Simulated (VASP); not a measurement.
# LiH in VASP: notebook

The runs below take LiH through relaxation of cell and atoms, single point, with r2SCAN, HSE06.

All numbers are computed with VASP 6.6.1; they aren't measurements. Logs are shortened: lines on timing, memory, paths and dates and some standing lists are left out, and cuts for length are marked.

## 1. The cell of the first run

The typed cell holds 4 atoms: a = 3.256 Å, b = 3.256 Å, c = 4.072 Å, α = 90.00°, β = 90.00°, γ = 120.00°.

## 2. Relaxation of cell and atoms, r2SCAN

Contents of POSCAR:

```
LiH
1.0
    3.2555995101      0.0000000000      0.0000000000
   -1.6277997550      2.8194318803      0.0000000000
    0.0000000000      0.0000000000      4.0723651787
Li H
2 2
Direct
    0.3333333333      0.6666666667     -0.0625138254
    0.6666666667      0.3333333333      0.4374861746
    0.3333333333      0.6666666667      0.4375138254
    0.6666666667      0.3333333333      0.9375138254
```

Contents of INCAR.step1:

```
SYSTEM = LiH
PREC = Accurate
ENCUT = 600
ISMEAR = -1
SIGMA = 0.02
LREAL = .False.
LASPH = .True.
NELM = 100
GGA = PE
ALGO = Normal
EDIFF = 1E-4
LWAVE = .True.
LCHARG = .False.
```

Contents of INCAR.step2:

```
SYSTEM = LiH
PREC = Accurate
ENCUT = 600
EDIFF = 1E-6
ISMEAR = -1
SIGMA = 0.02
LREAL = .False.
LASPH = .True.
NELM = 100
ALGO = Normal
ISIF = 3
LWAVE = .False.
LCHARG = .False.
METAGGA = R2SCAN
LMIXTAU = .True.
IBRION = 2
NSW = 80
EDIFFG = -0.005
ISTART = 1
```

Contents of KPOINTS:

```
regular mesh
0
Gamma
  12 12 6
  0 0 0
```

Potentials or basis: VASP PAW PBE potentials, release 64 (Li_sv, H).

Run with:

```bash
> cat potpaw_PBE.64/Li_sv/POTCAR potpaw_PBE.64/H/POTCAR > POTCAR
> cp INCAR.step1 INCAR
> mpirun -np 1 vasp_std > vasp.out
> cp INCAR.step2 INCAR
> mpirun -np 1 vasp_std > vasp.out
```

OUTCAR:

```text
SYSTEM = LiH
   PREC = Accurate
   ENCUT = 600
   EDIFF = 1E-6
   ISMEAR = -1
   LREAL = .False.
   LASPH = .True.
   NELM = 100
   ISIF = 3
   METAGGA = R2SCAN
   IBRION = 2
   NSW = 80
   EDIFFG = -0.005
   ISTART = 1

 ion  position               nearest neighbor table
   1  0.333  0.667  0.937-
   2  0.667  0.333  0.437-
   3  0.333  0.667  0.438-
   4  0.667  0.333  0.938-

  LATTYP: Found a hexagonal cell.
 ALAT       =     3.2555995101
 C/A-ratio  =     1.2508802652

  Lattice vectors:

 A1 = (   3.2555995101,   0.0000000000,   0.0000000000)
 A2 = (  -1.6277997550,   2.8194318803,   0.0000000000)
 A3 = (   0.0000000000,   0.0000000000,   4.0723651787)

Analysis of symmetry for initial positions (statically):
=====================================================================
 Subroutine PRICEL returns:
 Original cell was already a primitive cell.

 Routine SETGRP: Setting up the symmetry group for a
 hexagonal supercell.

 Subroutine GETGRP returns: Found 12 space group operations
 (whereof  6 operations were pure point group operations)
 out of a pool of 24 trial point group operations.

The static configuration has the point symmetry C_3v.
 The point group associated with its full space group is C_6v.

Analysis of symmetry for dynamics (positions and initial velocities):
=====================================================================
 Subroutine PRICEL returns:
 Original cell was already a primitive cell.

 Routine SETGRP: Setting up the symmetry group for a
 hexagonal supercell.

 Subroutine GETGRP returns: Found 12 space group operations
 (whereof  6 operations were pure point group operations)
 out of a pool of 24 trial point group operations.

The dynamic configuration has the point symmetry C_3v.
 The point group associated with its full space group is C_6v.

 Subroutine INISYM returns: Found 12 space group operations
 (whereof  6 operations are pure point group operations),
 and found     1 'primitive' translations

----------------------------------------------------------------------------------------

                                     Primitive cell

  volume of cell :      37.3800

  direct lattice vectors                    reciprocal lattice vectors
     3.255599510  0.000000000  0.000000000     0.307163088  0.177340692  0.000000000
    -1.627799755  2.819431880  0.000000000     0.000000000  0.354681384  0.000000000
     0.000000000  0.000000000  4.072365179     0.000000000  0.000000000  0.245557546

  length of vectors
     3.255599510  3.255599510  4.072365179     0.354681384  0.354681384  0.245557546
[... 93 lines left out ...]
   POTIM  = 0.5000    time-step for ionic-motion
   TEBEG  =    0.0;   TEEND  =   0.0 temperature during run
   PSTRESS=    0.0 pullay stress
   NELECT =       8.0000    total number of electrons
   NUPDOWN=      -1.0000    fix difference up-down
   EMIN   =  10.00;   EMAX   =-10.00  energy-range for DOS
   EFERMI =   0.00;   METHOD = LEGACY
   ISMEAR =    -1;   SIGMA  =   0.02  broadening in eV -4-tet -1-fermi 0-gaus
   EFERMI_NEDOS =   21; number of points for ismear=-14 and -15
   IALGO  =     38    algorithm
   IMIX   =      4    mixing-type and parameters
     AMIX     =   0.40;   BMIX     =  1.00
     AMIX_MAG =   1.60;   BMIX_MAG =  1.00
  volume/ion in A,a.u.               =       9.34        63.06
  Fermi-wavevector in a.u.,A,eV,Ry     =   0.979246  1.850506 13.046931  0.958922
  Thomas-Fermi vector in A             =   2.110084
   LORBIT       =      0    0 simple, 1 ext, 2 COOP (PROOUT), +10 PAW based schemes
   METAGGA = R2SCAN    functional components
   LHFCALC =     F    Hartree Fock is set to
   AEXX    =    0.0000 exact exchange contribution
   IVDW    =     0    specifies the selected vdW correction
   LEPSILON=     F    determine dielectric tensor
   LRPA    =     F    only Hartree local field effects (RPA)
 conjugate gradient relaxation of ions
 non-spin polarized calculation
  energy-cutoff  :      600.00
  volume of cell :       37.38
 maximum number of plane-waves:      1277
 NGX is ok and might be reduce to    28

--------------------------------------- Ionic step        1  -------------------------------------------

 number of electron       7.9999996 magnetization

 Free energy of the ion-electron system (eV)
  ---------------------------------------------------
  ext. energy  EPLUGINS =         0.00000000
  ---------------------------------------------------
  free energy    TOTEN  =       -13.53690041 eV

  energy without entropy =      -13.53690041  energy(sigma->0) =      -13.53690041

------------------------ aborting loop because EDIFF is reached ----------------------------------------

  FORCE on cell =-STRESS in cart. coord.  units (eV):
  Direction    XX          YY          ZZ          XY          YZ          ZX
  --------------------------------------------------------------------------------------
  -------------------------------------------------------------------------------------
  Total       -0.0342500     -0.0342500     -0.0996145     -0.0000000     -0.0000000      0.0000000
  in kB       -1.4680186     -1.4680186     -4.2696644     -0.0000000     -0.0000000      0.0000000
  external PRESSURE =      -2.4019005 kB  Pullay stress =       0.0000000 kB
[... 25 lines left out ...]
--------------------------------------- Ionic step        2  -------------------------------------------

 number of electron       7.9999997 magnetization

 E-fermi :  -0.0170     XC(G=0):  -8.1764

 val. band max:       -0.4177203377   @ k =   0.0000   0.0000   0.0000
 cond. band min:       1.8795650282   @ k =   0.3333   0.3333   0.0000
 fundamental gap:      2.2972853659
 Fermi energy:        -0.0169533809

 k-point     1 :       0.0000    0.0000    0.0000
  band No.  band energies     occupation
      1     -46.4665      2.00000
      2     -46.4100      2.00000
      3      -5.6908      2.00000
      4      -0.4177      2.00000
      5       3.1896      0.00000
      6      11.2161      0.00000
      7      11.2164      0.00000
      8      11.8998      0.00000
[... 366 lines left out ...]
--------------------------------------- Ionic step        5  -------------------------------------------

 number of electron       7.9999999 magnetization

 Free energy of the ion-electron system (eV)
  ---------------------------------------------------
  ext. energy  EPLUGINS =         0.00000000
  ---------------------------------------------------
  free energy    TOTEN  =       -13.53720761 eV

  energy without entropy =      -13.53720761  energy(sigma->0) =      -13.53720761

 E-fermi :   0.0258     XC(G=0):  -8.1982

 val. band max:       -0.3725446599   @ k =   0.0000   0.0000   0.0000
 cond. band min:       1.8865984946   @ k =   0.3333   0.3333   0.0000
 fundamental gap:      2.2591431545
 Fermi energy:         0.0257506086

 k-point     1 :       0.0000    0.0000    0.0000
  band No.  band energies     occupation
      1     -46.4328      2.00000
      2     -46.3745      2.00000
      3      -5.6883      2.00000
      4      -0.3725      2.00000
      5       3.2469      0.00000
      6      11.2388      0.00000
      7      11.2391      0.00000
      8      11.9541      0.00000
[... 284 lines left out ...]
  FREE ENERGIE OF THE ION-ELECTRON SYSTEM (eV)
  ---------------------------------------------------
  free  energy   TOTEN  =       -13.5372076059 eV

  energy  without entropy=      -13.5372076059  energy(sigma->0) =      -13.53720761

 reached required accuracy - stopping structural energy minimisation
```

OUTCAR.step1:

```text
SYSTEM = LiH
   PREC = Accurate
   ENCUT = 600
   ISMEAR = -1
   LREAL = .False.
   LASPH = .True.
   NELM = 100
[... 494 lines left out ...]
      1.62780      0.93981      1.78160        -0.000000      0.000000      0.000079
     -0.00000      1.87962      1.78172        -0.000000     -0.000000     -0.000079
      1.62780      0.93981      3.81790        -0.000000      0.000000     -0.000079
 -----------------------------------------------------------------------------------
    total drift:                               -0.000000      0.000000      0.000079

  FREE ENERGIE OF THE ION-ELECTRON SYSTEM (eV)
  ---------------------------------------------------
  free  energy   TOTEN  =       -12.1628334820 eV

  energy  without entropy=      -12.1628334820  energy(sigma->0) =      -12.16283348
```

OSZICAR.step1:

```text
N       E                     dE             d eps       ncg     rms          rms(c)
DAV:   1     0.651247551086E+01    0.65125E+01   -0.46641E+03  1216   0.109E+03
DAV:   2    -0.105474485359E+02   -0.17060E+02   -0.16813E+02  1632   0.972E+01
DAV:   3    -0.127001826354E+02   -0.21527E+01   -0.21527E+01  1664   0.449E+01
DAV:   4    -0.128344457877E+02   -0.13426E+00   -0.13426E+00  1752   0.850E+00
DAV:   5    -0.128350678102E+02   -0.62202E-03   -0.62202E-03  1624   0.791E-01    0.454E+00
DAV:   6    -0.123095320971E+02    0.52554E+00   -0.48306E-01  1240   0.312E+00    0.224E+00
DAV:   7    -0.121519694088E+02    0.15756E+00   -0.58612E-01  1376   0.376E+00    0.404E-01
DAV:   8    -0.121629014202E+02   -0.10932E-01   -0.35243E-02  1528   0.135E+00    0.108E-01
DAV:   9    -0.121628349871E+02    0.66433E-04   -0.15667E-03  1856   0.249E-01    0.448E-02
DAV:  10    -0.121628334820E+02    0.15051E-05   -0.77223E-05  1344   0.717E-02
   1 F= -.12162833E+02 E0= -.12162833E+02  d E =-.268107E-12
```

Wall time 10 min (1 thread of Oxide Virtual Turin-like, shared host); peak memory 0.15 GiB.

Results:

- Free energy: -13.5372 eV
- Relaxed volume: 9.26 Å³/atom
- Relaxed cell: a = 3.251 Å, b = 3.251 Å, c = 4.049 Å, α = 90.00°, β = 90.00°, γ = 120.00°
- Space group after relaxing (to 0.1 Å): P6_3/mmc (No. 194)
- Energy gained by relaxing: 0.1 meV/atom
- Ionic steps: 5
- Pressure after relaxing: 0.0 GPa
- Band gap on the k mesh: 2.26 eV (least direct gap 3.62 eV)

The path:
| step | energy change (eV) | largest force (eV/Å) | pressure (GPa) | volume (Å³) |
| --- | --- | --- | --- | --- |
| 1 | 0.0000 | 0.0001 | -0.24 | 37.38 |
| 2 | -0.0001 | 0.0000 | -0.18 | 37.30 |
| 3 | -0.0003 | 0.0002 | 0.01 | 37.08 |
| 4 | -0.0003 | 0.0002 | 0.04 | 37.05 |
| 5 | -0.0003 | 0.0002 | 0.05 | 37.06 |

Final structure:
```xyz
4
Lattice="3.2508 0.0000 0.0000 -1.6254 2.8153 0.0000 0.0000 0.0000 4.0489" Properties=species:S:1:pos:R:3 pbc="T T T"
Li    0.0000    1.8769    3.7958
Li    1.6254    0.9384    1.7713
H     0.0000    1.8769    1.7714
H     1.6254    0.9384    3.7959
```

Levels at points of the mesh, in eV from the valence-band top:
```csv
k point,band 1,band 2,band 3,band 4,band 5,band 6,band 7,band 8
"(0.00, 0.00, 0.00)",-46.06,-46.00,-5.32,0.00,3.62,11.61,11.61,12.33
"(0.50, 0.00, 0.00)",-46.03,-46.01,-2.88,-2.08,4.94,7.48,7.96,9.45
"(0.00, 0.00, 0.50)",-46.03,-46.03,-3.76,-3.76,10.39,10.39,13.85,13.85
"(0.50, 0.00, 0.50)",-46.02,-46.02,-2.51,-2.51,4.88,4.88,10.28,10.28
```

Caveat: the cutoff is under 1.25 times the usual one of these potentials, so pressure, stress and relaxed cells hold a basis-set (Pulay) error; the structure was generated, so it needn't be the stable form of LiH; the PAW data sets were made with another functional, which shifts forces and pressure a little. A k mesh can miss the band edges.

(Part 1 of 2 ends here.)
